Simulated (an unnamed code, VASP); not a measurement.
**Two plane-wave programs on Rh**

```
Rh
1.0
     0.00000    1.89077    1.89077
     1.89077    0.00000    1.89077
     1.89077    1.89077    0.00000
Rh
1
Cartesian
  0.0000 0.0000 0.0000
```

Alike in both runs: functional PBEsol; k mesh 24 × 24 × 24; occupations fermi-dirac, width 0.1 eV; no spin polarisation.

The unnamed code relaxed the structure, and its values are those at the end. VASP's run is a single point on that final structure, the one shown.

|  | VASP | unnamed code |
| --- | --- | --- |
| version | VASP 6.6.1 | unnamed code |
| potentials or method | VASP PAW PBE potentials, release 64 (Rh_pv) | PAW with the unnamed code's default frozen-core files, scalar-relativistic |
| plane-wave cutoff (eV) | 520 | 420 |
| valence electrons in the cell | 15 | 17 |

|  | VASP | unnamed code | unnamed code less VASP |
| --- | --- | --- | --- |
| pressure (GPa) | -0.1 | 0.0 | +0.09 |

VASP's potentials were made for PBE, not for PBEsol. VASP's potentials hold 15 valence electrons a cell and the unnamed code's 17, so a difference there can come from the potentials and not from the codes.

How long it took:

|  | unnamed code | VASP |
| --- | --- | --- |
| wall time | 14 s | not given |
| run on | 1 thread | 1 core |
| processor | Arm Neoverse V2 | Intel Xeon Platinum 8259CL (Skylake/Cascade Lake) |
| launch command | `dft run input.yaml --threads 1 --pin off --max-ram 3072MiB --backend cpu --events-out ev --progress --plain --runs-dir out` | `mpirun -np 1 vasp_std > vasp.out` |

Each run was timed once on a host shared with other jobs, which can slow it. The unnamed code's time covers its whole relaxation, of 5 steps. The unnamed code was a development build. These times show the scale of the cost.
